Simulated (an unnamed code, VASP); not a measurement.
PbSe in VASP and in the unnamed code

```
Pb Se
1.0
     2.19851    1.26931    3.59365
    -6.59553    1.26931    3.59365
    -2.19851   -6.34655    3.59365
Pb Se
4 4
Direct
  0.00465 0.00116 0.00116
  0.50465 0.00116 0.50116
  0.50465 0.50116 0.00116
  0.00465 0.50116 0.50116
  0.99535 0.24884 0.24884
  0.49535 0.24884 0.74884
  0.49535 0.74884 0.24884
  0.99535 0.74884 0.74884
```

Alike in both runs: task single point; functional PBE; k mesh 4 × 2 × 2; occupations gaussian, width 0.1 eV; no spin polarisation.

|  | VASP | unnamed code |
| --- | --- | --- |
| version | VASP 6.6.1 | unnamed code |
| potentials or method | VASP PAW PBE potentials, release 64 (Pb_d, Se) | scalar-relativistic, plane waves, PAW |
| plane-wave cutoff (eV) | 520 | 420 |
| valence electrons in the cell | 80 | 120 |

```csv
,VASP,unnamed code,unnamed code less VASP
gap on the k mesh at the Fermi level (eV),0.45,0.44,-0.005
least direct gap on the mesh (eV),0.45,0.44,-0.005
pressure (GPa),0.1,0.2,+0.02
"traceless stress, the component that is largest in VASP (GPa)",-0.05,-0.05,0.000
rms of the force components (eV/Å),0.019,0.020,+0.0005
```

Atom by atom the forces differ by 0.001 eV/Å (rms over components). The functional is the same, so the differences come from potentials, cutoffs and numerics. VASP's potentials hold 80 valence electrons a cell and the unnamed code's 120, so a difference there can come from the potentials and not from the codes.

The k mesh is coarse, so the values compare programs but aren't converged. Neither program's run includes spin-orbit coupling.

Cost of the runs:

- unnamed code: 17 s of wall time on 1 thread of an Arm Neoverse N1, started by `dft run input.yaml --threads 1 --pin off --max-ram 2560MiB --backend cpu --events-out ev --progress --plain --runs-dir out`.

Each run was timed once on a shared host, so it is rough. A run may also have computed things that aren't shown. The unnamed code was a development build. These times show the scale of the cost.
